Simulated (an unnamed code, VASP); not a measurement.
Lu in VASP and in the unnamed code

The input INCAR:

```
SYSTEM = Lu
  AGGAC = 1.0
  AGGAX = 1.0
  ALDAC = 0.0
  ALDAX = 1.0
  ALGO = Normal
  EDIFF = 1E-6
  ENCUT = 520
  GGA = B5
  ISIF = 2
  ISMEAR = -1
  LASPH = .True.
  LCHARG = .True.
  LELF = .True.
  LREAL = .False.
  LVHAR = .True.
  LWAVE = .False.
  NBANDS = 32
  NELM = 60
  PREC = Accurate
  SIGMA = 0.1
```

Contents of KPOINTS:

```
k-points
0
Gamma
  8 8 8
  0 0 0
```

File POSCAR:

```
Lu
1.0
    0.0000000000      3.7566633229      3.7566633229
    3.7566633229      0.0000000000      3.7566633229
    3.7566633229      3.7566633229      0.0000000000
Lu
2
Direct
    0.1250000000      0.1250000000      0.1250000000
    0.8750000000      0.8750000000      0.8750000000
```

Input for the unnamed code:

```yaml
crystal:
  lattice:
    - [0.0, 3.7566633229, 3.7566633229]
    - [3.7566633229, 0.0, 3.7566633229]
    - [3.7566633229, 3.7566633229, 0.0]
  atoms:
    - { symbol: Lu, position: [0.125, 0.125, 0.125] }
    - { symbol: Lu, position: [0.875, 0.875, 0.875] }
hamiltonian:
  xc: blyp
  pseudopotentials:
    kind: paw
    paw:
      Lu: "pseudopotentials/Lu.paw"
basis:
  ecutwfc: 420
  fft_grid_basis: typed
kpoints:
  mp_grid: { grid: [8, 8, 8], shift: [0, 0, 0] }
magnetization:
  spin_polarized: false
scf:
  occupations: { method: fermi_dirac, width: 0.1 }
  lower_state_search: "off"
output:
  stress: true
```

Alike in both runs: task single point; functional BLYP; k mesh 8 × 8 × 8; occupations fermi-dirac, width 0.1 eV; no spin polarisation.

|  | VASP | unnamed code |
| --- | --- | --- |
| version | VASP 6.6.1 | unnamed code |
| potentials or method | VASP PAW PBE potentials, release 64 (Lu) | plane waves (420 eV) with PAW, scalar-relativistic |
| plane-wave cutoff (eV) | 520 | 420 |
| valence electrons in the cell | 50 | 50 |

|  | VASP | unnamed code | unnamed code less VASP |
| --- | --- | --- | --- |
| pressure (GPa) | 0.5 | 0.5 | -0.02 |

VASP's potentials were made for PBE, not for BLYP.

Spin-orbit coupling is off throughout.

Cost of the runs:

- unnamed code: 2.2 s of wall time on 2 threads of an Intel Xeon 6975P-C (Granite Rapids).

Each time is that of a single run on a host shared with other jobs, which can slow it. A run may also have computed things that aren't shown. The unnamed code was a development build.
